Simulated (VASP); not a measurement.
A run of VASP 6.6.1 is set up as follows.

File INCAR:

```
PREC     = Accurate       # precision mode
ENCUT    = 500            # plane-wave cutoff, eV
EDIFF    = 1E-6           # SCF threshold, eV
ISMEAR   = -1             # smearing method
SIGMA    = 0.05           # smearing width, eV
LREAL    = False          # projectors in reciprocal space
LASPH    = True           # aspherical terms in the spheres
NELM     = 120            # most SCF steps
ALGO     = Normal         # electronic algorithm
ISIF     = 2              # what is computed and relaxed
LWAVE    = False          # write WAVECAR
LCHARG   = True           # write CHGCAR
GGA      = CA             # functional
LELF     = True           # ELF
LVHAR    = True         
NBANDS   = 11             # bands
GGA_COMPAT= False
```

File KPOINTS:

```
Automatic mesh
0
Gamma
  8 8 8
```

POSCAR

```
Si
1.0
    0.0000000000      2.7009348190      2.7009348190
    2.7009348190      0.0000000000      2.7009348190
    2.7009348190      2.7009348190      0.0000000000
Si
2
Direct
    1.0000000000      1.0000000000      1.0000000000
    0.2500000000      0.2500000000      0.2500000000
```

Potentials or basis: VASP PAW LDA potentials, release 64 (Si).

Command:

```console
$ cat potpaw_LDA.64/Si/POTCAR > POTCAR
$ mpirun -np 1 vasp_std > vasp.out
```

(1) Predict the pressure.

(2) Predict the band gap on the k mesh.

Results:

(1) 0.1 GPa.

(2) 0.49 eV (least direct gap 2.53 eV).

Time and hardware: the LDA single point behind this (2 atoms in its input) took 13 s on one MPI rank of AMD EPYC 7R43 (Zen 3). The host was shared with other jobs, which can slow a run.
